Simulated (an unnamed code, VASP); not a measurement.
**InSe in VASP and in the unnamed code**

```xyz
4
Lattice="4.0271 0.0000 0.0000 -2.0135 3.4875 0.0000 0.0000 0.0000 28.2721" Properties=species:S:1:pos:R:3 pbc="T T T"
In    0.0000    0.0000    8.5906
In    0.0000    0.0000    5.7954
Se    0.0000    2.3250    9.8860
Se    0.0000    2.3250    4.5000
```

Alike in both runs: task single point; functional PBE; dispersion D3(BJ); k mesh 9 × 9 × 1; occupations gaussian, width 0.05 eV; no spin polarisation.

|  | VASP | unnamed code |
| --- | --- | --- |
| version | VASP 6.6.1 | unnamed code |
| potentials or method | VASP PAW PBE potentials, release 64 (In_d, Se), cutoff 400 eV | scalar-relativistic, plane waves, PAW |
| valence electrons in the cell | 38 | 58 |

The unnamed code gave:

* gap on the k mesh at the Fermi level (eV): 1.63
* least direct gap on the mesh (eV): 1.70
* rms of the force components (eV/Å): 0.001

Task: Which values does VASP return?

Result: gap on the k mesh at the Fermi level (eV): 1.62; least direct gap on the mesh (eV): 1.69; rms of the force components (eV/Å): 0.008.

Atom by atom the forces differ by 0.009 eV/Å (rms over components). VASP's potentials hold 38 valence electrons a cell and the unnamed code's 58, so a difference there can come from the potentials and not from the codes.

How long it took:

- unnamed code: 30 s of wall time on 1 thread of an Arm Neoverse N1, started by `dft run input.yaml --threads 1 --pin off --max-ram 3072MiB --backend cpu --events-out ev --progress --plain --runs-dir out`.

Each run was timed once on a host shared with other jobs, which can slow it. A run may also have computed things that aren't shown. The unnamed code was a development build. These times show the scale of the cost.
